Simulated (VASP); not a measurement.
# InAs in VASP: a series of runs, part 2 of 3

VASP 6.6.1. The steps go on from the part before.

## (3) Single point, PBE (strain +3.0%)

INCAR

```
SYSTEM = InAs
PREC     = Accurate       ! precision mode
ENCUT    = 520            ! plane-wave cutoff, eV
EDIFF    = 1E-6           ! SCF threshold, eV
ISMEAR   = -1             ! smearing method
SIGMA    = 0.02           ! smearing width, eV
LREAL    = .FALSE.        ! projectors in reciprocal space
LASPH    = .TRUE.         ! aspherical terms in the spheres
NELM     = 80             ! most SCF steps
ALGO     = Normal         ! electronic algorithm
ISIF     = 2              ! what is computed and relaxed
LWAVE    = .FALSE.        ! write WAVECAR
LCHARG   = .FALSE.        ! write CHGCAR
GGA      = PE             ! functional
NBANDS   = 16             ! bands
```

KPOINTS

```
regular mesh
0
G
  8 8 8
  0 0 0
```

POSCAR

```
InAs
1.0
    0.0000000000      3.1462281850      3.1462281850
    3.1462281850      0.0000000000      3.1462281850
    3.1462281850      3.1462281850      0.0000000000
In As
1 1
Direct
    0.0000000000      0.0000000000      0.0000000000
    0.2500000000      0.2500000000      0.2500000000
```

Potentials or basis: VASP PAW PBE potentials, release 64 (In_d, As).

Launch:

```sh
cat potpaw_PBE.64/In_d/POTCAR potpaw_PBE.64/As/POTCAR > POTCAR
mpirun -np 1 vasp_std > vasp.out
```

Run time: 40 s. Hardware: 1 thread of AMD EPYC 7R43 (Zen 3), shared host; peak memory 0.17 GiB.

It converged, with:

| Item | Value |
| --- | --- |
| Free energy | -7.6956 eV |
| Pressure | -2.2 GPa |
| Band gap on the k mesh | zero (filled and empty bands touch) |

Levels at points of the mesh, in eV from the Fermi level:
```tsv
k point	band 5	band 6	band 7	band 8	band 9	band 10	band 11	band 12	band 13	band 14
(0.00, 0.00, 0.00)	-14.13	-11.17	-0.81	-0.01	-0.01	-0.01	3.83	3.83	3.83	7.09
(0.50, 0.00, 0.00)	-14.12	-10.04	-5.23	-0.84	-0.84	0.69	4.58	4.58	6.63	8.45
(0.50, 0.50, 0.00)	-14.11	-9.62	-5.38	-1.97	-1.97	1.71	2.00	8.44	8.44	8.44
```

Caveat: the cell differs from its parent crystal (strain +3.0%); spin-orbit coupling is left out, which moves the levels of the heavy elements.

## (4) Single point, r2SCAN

POSCAR

```
InAs
1.0
    0.0000000000      3.0545904709      3.0545904709
    3.0545904709      0.0000000000      3.0545904709
    3.0545904709      3.0545904709      0.0000000000
In As
1 1
Direct
    0.0000000000      0.0000000000      0.0000000000
    0.2500000000      0.2500000000      0.2500000000
```

INCAR.step1

```
SYSTEM = InAs
PREC     = Accurate       ! precision mode
ENCUT    = 520            ! plane-wave cutoff, eV
ISMEAR   = -1             ! smearing method
SIGMA    = 0.02           ! smearing width, eV
LREAL    = .False.        ! projectors in reciprocal space
LASPH    = .True.         ! aspherical terms in the spheres
NELM     = 60             ! most SCF steps
NBANDS   = 16             ! bands
GGA      = PE             ! functional
ALGO     = Normal         ! electronic algorithm
EDIFF    = 1E-4           ! SCF threshold, eV
LWAVE    = .True.         ! write WAVECAR
LCHARG   = .False.        ! write CHGCAR
```

INCAR.step2

```
SYSTEM = InAs
PREC     = Accurate       ! precision mode
ENCUT    = 520            ! plane-wave cutoff, eV
EDIFF    = 1E-6           ! SCF threshold, eV
ISMEAR   = -1             ! smearing method
SIGMA    = 0.02           ! smearing width, eV
LREAL    = .False.        ! projectors in reciprocal space
LASPH    = .True.         ! aspherical terms in the spheres
NELM     = 60             ! most SCF steps
ALGO     = Normal         ! electronic algorithm
ISIF     = 2              ! what is computed and relaxed
LWAVE    = .False.        ! write WAVECAR
LCHARG   = .False.        ! write CHGCAR
METAGGA  = R2SCAN         ! meta-GGA
LMIXTAU  = .True.       
NBANDS   = 16             ! bands
ISTART   = 1
```

KPOINTS

```
regular mesh
0
Gamma
  8 8 8
  0 0 0
```

Potentials or basis: VASP PAW PBE potentials, release 64 (In_d, As).

Launch:

```sh
cat potpaw_PBE.64/In_d/POTCAR potpaw_PBE.64/As/POTCAR > POTCAR
cp INCAR.step1 INCAR
mpirun -np 1 vasp_std > vasp.out
cp INCAR.step2 INCAR
mpirun -np 1 vasp_std > vasp.out
```

OUTCAR:

```text
SYSTEM = InAs
   PREC = Accurate
   ENCUT = 520
   EDIFF = 1E-6
   ISMEAR = -1
   LREAL = .False.
   LASPH = .True.
   NELM = 60
   ISIF = 2
   METAGGA = R2SCAN
   ISTART = 1

 ion  position               nearest neighbor table
   1  0.000  0.000  0.000-   2 2.65   2 2.65   2 2.65   2 2.65
   2  0.250  0.250  0.250-   1 2.65   1 2.65   1 2.65   1 2.65

  LATTYP: Found a face centered cubic cell.
 ALAT       =     6.1091809418

  Lattice vectors:

 A1 = (   0.0000000000,   3.0545904709,   3.0545904709)
 A2 = (   3.0545904709,   0.0000000000,   3.0545904709)
 A3 = (   3.0545904709,   3.0545904709,   0.0000000000)

Analysis of symmetry for initial positions (statically):
=====================================================================
 Subroutine PRICEL returns:
 Original cell was already a primitive cell.

 Routine SETGRP: Setting up the symmetry group for a
 face centered cubic supercell.

 Subroutine GETGRP returns: Found 24 space group operations
 (whereof 24 operations were pure point group operations)
 out of a pool of 48 trial point group operations.

The static configuration has the point symmetry T_d .

Analysis of symmetry for dynamics (positions and initial velocities):
=====================================================================
 Subroutine PRICEL returns:
 Original cell was already a primitive cell.

 Routine SETGRP: Setting up the symmetry group for a
 face centered cubic supercell.

 Subroutine GETGRP returns: Found 24 space group operations
 (whereof 24 operations were pure point group operations)
 out of a pool of 48 trial point group operations.

The dynamic configuration has the point symmetry T_d .

 Subroutine INISYM returns: Found 24 space group operations
 (whereof 24 operations are pure point group operations),
 and found     1 'primitive' translations

----------------------------------------------------------------------------------------

                                     Primitive cell

  volume of cell :      57.0019

  direct lattice vectors                    reciprocal lattice vectors
     0.000000000  3.054590471  3.054590471    -0.163688064  0.163688064  0.163688064
     3.054590471  0.000000000  3.054590471     0.163688064 -0.163688064  0.163688064
     3.054590471  3.054590471  0.000000000     0.163688064  0.163688064 -0.163688064

  length of vectors
     4.319843271  4.319843271  4.319843271     0.283516043  0.283516043  0.283516043

  position of ions in fractional coordinates (direct lattice)
     0.000000000  0.000000000  0.000000000
     0.250000000  0.250000000  0.250000000

  ion indices of the primitive-cell ions
   primitive index   ion index
                 1           1
                 2           2

----------------------------------------------------------------------------------------

 KPOINTS: regular mesh

Automatic generation of k-mesh.
 Grid dimensions read from file:
 generate k-points for:    8    8    8

 Generating k-lattice:

  Cartesian coordinates                     Fractional coordinates (reciprocal lattice)
    -0.020461008  0.020461008  0.020461008     0.125000000  0.000000000  0.000000000
     0.020461008 -0.020461008  0.020461008     0.000000000  0.125000000  0.000000000
     0.020461008  0.020461008 -0.020461008     0.000000000  0.000000000  0.125000000

  Length of vectors
     0.035439505  0.035439505  0.035439505

  Shift w.r.t. Gamma in fractional coordinates (k-lattice)
     0.000000000  0.000000000  0.000000000

 Subroutine IBZKPT returns following result:
 ===========================================

 Found     29 irreducible k-points:

 Following reciprocal coordinates:
            Coordinates               Weight
  0.000000  0.000000  0.000000      1.000000
  0.125000  0.000000  0.000000      8.000000
  0.250000  0.000000  0.000000      8.000000
  0.375000  0.000000  0.000000      8.000000
  0.500000  0.000000  0.000000      4.000000
  0.125000  0.125000  0.000000      6.000000
[... 16 lines left out ...]
  0.500000  0.250000  0.125000     48.000000
 -0.375000  0.250000  0.125000     24.000000
 [... further k-points ...]
   k-points           NKPTS =     29   k-points in BZ     NKDIM =     29   number of bands    NBANDS=     16
   number of dos      NEDOS =    301   number of ions     NIONS =      2
   total plane-waves  NPLWV =  32768
   dimension x,y,z NGX =    32 NGY =   32 NGZ =   32
   dimension x,y,z NGXF=    64 NGYF=   64 NGZF=   64
   ions per type =               1   1
   NGX,Y,Z   is equivalent  to a cutoff of  12.31, 12.31, 12.31 a.u.
   NGXF,Y,Z  is equivalent  to a cutoff of  24.63, 24.63, 24.63 a.u.
 SYSTEM =  InAs
   PREC   = accura    normal or accurate (medium, high low for compatibility)
   ISTART =      1    job   : 0-new  1-cont  2-samecut
   ICHARG =      0    charge: 1-file 2-atom 10-const
   ISPIN  =      1    spin polarized calculation?
   LNONCOLLINEAR =      F non collinear calculations
   LSORBIT =      F    spin-orbit coupling
   LASPH  =      T    aspherical Exc in radial PAW
   ENCUT  =  520.0 eV  38.22 Ry    6.18 a.u.   8.03  8.03  8.03*2*pi/ulx,y,z
   NELM   =     60;   NELMIN=  2; NELMDL=  0     # of ELM steps
   EDIFF  = 0.1E-05   stopping-criterion for ELM
   LREAL  =      F    real-space projection
   EDIFFG = 0.1E-04   stopping-criterion for IOM
   NSW    =      0    number of steps for IOM
   IBRION =     -1    ionic relax: 0-MD 1-quasi-New 2-CG
   NFREE  =      0    steps in history (QN), initial steepest desc. (CG)
   ISIF   =      2    stress and relaxation
   ISYM   =      2    0-nonsym 1-usesym 2-fastsym
   POTIM  = 0.5000    time-step for ionic-motion
   TEBEG  =    0.0;   TEEND  =   0.0 temperature during run
   PSTRESS=    0.0 pullay stress
   NELECT =      18.0000    total number of electrons
   NUPDOWN=      -1.0000    fix difference up-down
   EMIN   =  10.00;   EMAX   =-10.00  energy-range for DOS
   EFERMI =   0.00;   METHOD = LEGACY
   ISMEAR =    -1;   SIGMA  =   0.02  broadening in eV -4-tet -1-fermi 0-gaus
   EFERMI_NEDOS =   21; number of points for ismear=-14 and -15
   IALGO  =     38    algorithm
   IMIX   =      4    mixing-type and parameters
     AMIX     =   0.40;   BMIX     =  1.00
     AMIX_MAG =   1.60;   BMIX_MAG =  1.00
  volume/ion in A,a.u.               =      28.50       192.33
  Fermi-wavevector in a.u.,A,eV,Ry     =   1.114815  2.106694 16.909480  1.242812
  Thomas-Fermi vector in A             =   2.251413
   LORBIT       =      0    0 simple, 1 ext, 2 COOP (PROOUT), +10 PAW based schemes
   METAGGA = R2SCAN    functional components
   LHFCALC =     F    Hartree Fock is set to
   AEXX    =    0.0000 exact exchange contribution
   IVDW    =     0    specifies the selected vdW correction
   LEPSILON=     F    determine dielectric tensor
   LRPA    =     F    only Hartree local field effects (RPA)
 non-spin polarized calculation
  energy-cutoff  :      520.00
  volume of cell :       57.00
 maximum number of plane-waves:      1572
   NGX = 17   NGY = 17   NGZ = 17

 number of electron      17.9999996 magnetization

 Free energy of the ion-electron system (eV)
  ---------------------------------------------------
  ext. energy  EPLUGINS =         0.00000000
  ---------------------------------------------------
  free energy    TOTEN  =       -38.05880317 eV

  energy without entropy =      -38.05870543  energy(sigma->0) =      -38.05875430

 E-fermi :   4.0195     XC(G=0):  -9.5159

 val. band max:        3.9670582825   @ k =   0.0000   0.0000   0.0000
 cond. band min:       4.0467394371   @ k =   0.0000   0.0000   0.0000
 fundamental gap:      0.0796811546
 Fermi energy:         4.0194647893

 k-point     1 :       0.0000    0.0000    0.0000
  band No.  band energies     occupation
      1     -10.8269      2.00000
      2     -10.8269      2.00000
      3     -10.8269      2.00000
      4     -10.6926      2.00000
      5     -10.6926      2.00000
      6      -8.1331      2.00000
[... 8 lines left out ...]
     15      14.0635      0.00000
     16      14.0635      0.00000

 k-point     2 :       0.1250    0.0000    0.0000
  band No.  band energies     occupation
      1     -10.8464      2.00000
      2     -10.8213      2.00000
      3     -10.8212      2.00000
      4     -10.6927      2.00000
      5     -10.6927      2.00000
      6      -7.9720      2.00000
[... 8 lines left out ...]
     15      13.2173      0.00000
     16      13.2173      0.00000
[... 387 lines left out ...]
      5     -10.6836      2.00000
      6      -6.6773      2.00000
[... 8 lines left out ...]
     15      14.7572      0.00000
     16      15.6042      0.00000

 k-point    24 :      -0.3750    0.2500    0.1250
  band No.  band energies     occupation
      1     -10.9640      2.00000
      2     -10.7860      2.00000
      3     -10.7740      2.00000
      4     -10.6976      2.00000
      5     -10.6855      2.00000
      6      -6.4231      2.00000
[... 8 lines left out ...]
     15      14.8889      0.00000
     16      15.6165      0.00000

 [... further k-points ...]
[... 5 lines left out ...]
  --------------------------------------------------------------------------------------
  -------------------------------------------------------------------------------------
  Total       -0.0058155     -0.0058155     -0.0058155     -0.0000000      0.0000000     -0.0000000
  in kB       -0.1634590     -0.1634590     -0.1634590     -0.0000000      0.0000000     -0.0000000
  external PRESSURE =      -0.1634590 kB  Pullay stress =       0.0000000 kB

 VOLUME and BASIS-vectors are now :
 -----------------------------------------------------------------------------
  energy-cutoff  :      520.00
  volume of cell :       57.00
      direct lattice vectors                 reciprocal lattice vectors
     0.000000000  3.054590471  3.054590471    -0.163688064  0.163688064  0.163688064
     3.054590471  0.000000000  3.054590471     0.163688064 -0.163688064  0.163688064
     3.054590471  3.054590471  0.000000000     0.163688064  0.163688064 -0.163688064

 POSITION                                       TOTAL-FORCE (eV/Angst)
 -----------------------------------------------------------------------------------
      0.00000      0.00000      0.00000         0.000000     -0.000000     -0.000000
      1.52730      1.52730      1.52730        -0.000000      0.000000      0.000000
 -----------------------------------------------------------------------------------
    total drift:                               -0.000002     -0.000002     -0.000002

  FREE ENERGIE OF THE ION-ELECTRON SYSTEM (eV)
  ---------------------------------------------------
  free  energy   TOTEN  =       -38.0588031656 eV

  energy  without entropy=      -38.0587054350  energy(sigma->0) =      -38.05875430
```

Run time: 2.3 min. Hardware: 1 thread of AMD EPYC 7R43 (Zen 3), shared host; peak memory 0.16 GiB.

Results:

```yaml
Free_energy: -38.0588 eV
Pressure: 0.0 GPa
Band_gap_on_the_k_mesh: 0.08 eV, direct
```

Caveat: the PAW data sets were made with another functional, which shifts forces and pressure a little; spin-orbit coupling is left out, which moves the levels of the heavy elements.

(Part 2 of 3 ends here.)
